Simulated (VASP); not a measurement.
B: relaxation of cell and atoms with r2SCAN

Crystal: B.

```
B
1.0
     3.33093    0.00000    0.00000
    -1.66547    2.88467    0.00000
     0.00000    0.00000    1.90811
B
3
Cartesian
  0.0000 0.0000 0.0000
  0.0000 1.9231 0.9541
  1.6655 0.9616 0.9541
```

This isn't the form of B at room conditions, which is rhombohedral.

```json
{"Program": "VASP 6.6.1", "Task": "relaxation of cell and atoms", "Functional": "r2SCAN", "Potentials or basis": "VASP PAW PBE potentials, release 64 (B)", "Cutoff": "600 eV", "k mesh": "18 × 18 × 24", "Occupations": "gaussian, width 0.1 eV", "Spin": "no spin polarisation", "Dipole correction": "no", "Further INCAR settings": "ALGO = Normal; EDIFF = 1e-06; IBRION = 2; EDIFFG = -0.01; NSW = 100; ISIF = 3"}
```

```json
{"Relaxed volume": "8.87 Å³/atom", "Relaxed cell": "a = 4.402 Å, b = 4.402 Å, c = 1.586 Å, α = 90.00°, β = 90.00°, γ = 120.00°", "Space group after relaxing (to 0.1 Å)": "P6/mmm (No. 191)", "Pressure after relaxing": "0.0 GPa", "Band gap on the k mesh": "zero (an odd number of electrons rules out a gap without spin polarisation)"}
```

Stress tensor (GPa, compression positive):
```
 0.04  0.00  0.00
 0.00  0.04  0.00
 0.00  0.00 -0.17
```

Final structure:
```
B
1.0
     4.40249    0.00000    0.00000
    -2.20124    3.81266    0.00000
     0.00000    0.00000    1.58603
B
3
Direct
  0.00000 0.00000 0.00000
  0.33333 0.66667 0.50000
  0.66667 0.33333 0.50000
```

Levels at points of the mesh, in eV from the Fermi level:
| k point | band 2 | band 3 | band 4 | band 5 | band 6 | band 7 | band 8 |
| --- | --- | --- | --- | --- | --- | --- | --- |
| (0.00, 0.00, 0.00) | -7.41 | -7.39 | -4.82 | -4.82 | -4.81 | -4.81 | 5.27 |
| (0.50, 0.00, 0.00) | -12.50 | -8.75 | -7.22 | -0.62 | -0.62 | 1.46 | 1.48 |
| (0.00, 0.00, 0.50) | -4.93 | -3.52 | 4.63 | 7.46 | 7.60 | 7.60 | 8.79 |
| (0.50, 0.00, 0.50) | -4.79 | -4.30 | 4.19 | 5.96 | 6.09 | 6.52 | 8.07 |

Wall time 80 min on 1 thread of Intel(R) Xeon(R) Platinum 8259CL CPU @ 2.50GHz (Skylake/Cascade Lake), on a shared host, peak memory 0.19 GiB.

Caveat: the volume moved by over 15 % at a fixed basis, so the end points are rough; the PAW data sets were made with another functional, which shifts forces and pressure a little; an odd number of electrons without spin polarisation forces a metal; a magnetic or distorted state may lie lower.
